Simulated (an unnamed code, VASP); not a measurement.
## C in VASP and in the unnamed code

POSCAR

```
C
1.0
    0.0000000000      1.7833700000      1.7833700000
    1.7833700000      0.0000000000      1.7833700000
    1.7833700000      1.7833700000      0.0000000000
C
2
Direct
    0.7500000000      0.7500000000      0.7500000000
    0.5000000000      0.5000000000      0.5000000000
```

INCAR.step1

```
PREC = Accurate
ENCUT = 660
ISMEAR = 0
SIGMA = 0.02
LREAL = F
LASPH = T
NELM = 120
GGA = PE
ALGO = Normal
EDIFF = 1E-5
LWAVE = T
LCHARG = F
GGA_COMPAT = F
IBRION = 2
ISIF = 3
EDIFFG = -0.005
NELMIN = 4
NSW = 100
```

The input INCAR.step2:

```
PREC = Accurate
ENCUT = 660
EDIFF = 1E-7
ISMEAR = 0
SIGMA = 0.02
LREAL = F
LASPH = T
NELM = 120
ALGO = Normal
ISIF = 3
LWAVE = F
LCHARG = F
METAGGA = R2SCAN
LMIXTAU = T
IBRION = 2
NSW = 100
EDIFFG = -0.002
ISTART = 1
GGA_COMPAT = F
NELMIN = 4
```

The input KPOINTS:

```
Automatic mesh
0
Gamma
  12 12 12
```

Input for the unnamed code:

```yaml
crystal:
  lattice:
    - [0.0, 1.78337, 1.78337]
    - [1.78337, 0.0, 1.78337]
    - [1.78337, 1.78337, 0.0]
  atoms:
    - { symbol: C, position: [0.75, 0.75, 0.75] }
    - { symbol: C, position: [0.5, 0.5, 0.5] }
basis:
  ecutwfc: 500
kpoints:
  mp_grid: { grid: [12, 12, 12] }
hamiltonian:
  xc: r2scan
scf:
  occupations: { method: gaussian, width: 0.02 }
output:
  forces: true
  stress: true
  eigenvalues: true
relax:
  adjacent_minimum: "off"
  f_tol: 0.002
  max_steps: 80
  cell: { stress_tol: 0.02 }
```

Alike in both runs: task relaxation of cell and atoms; functional r2SCAN; k mesh 12 × 12 × 12; occupations gaussian, width 0.02 eV; no spin polarisation.

|  | VASP | unnamed code |
| --- | --- | --- |
| version | VASP 6.6.1 | unnamed code |
| potentials or method | VASP PAW PBE potentials, release 64 (C) | scalar-relativistic, plane waves, PAW |
| plane-wave cutoff (eV) | 660 | 500 |
| valence electrons in the cell | 8 | 8 |

The unnamed code gave:

| Item | Value |
| --- | --- |
| gap on the k mesh at the Fermi level, each at its own relaxed structure (eV) | 4.39 |
| relaxed volume (Å³/atom) | 5.64 |
| relaxed length of the cell vector where the two differ most in proportion (Å) | 2.518 |

Which values does VASP return?

gap on the k mesh at the Fermi level, each at its own relaxed structure (eV): 4.36; relaxed volume (Å³/atom): 5.64; relaxed length of the cell vector where the two differ most in proportion (Å): 2.518.

VASP's potentials were made for PBE, not for r2SCAN.

Time and hardware:

- unnamed code: 2.7 s of wall time on 4 threads of an Arm Neoverse N1, started by `dft run input.yaml --threads 4 --pin off --max-ram 6144MiB --backend cpu --events-out ev --progress --plain --runs-dir out`.

Each time is that of a single run on a host shared with other jobs, which can slow it. The unnamed code's time covers its whole relaxation, of 4 steps. The unnamed code was a development build. These times show the scale of the cost.
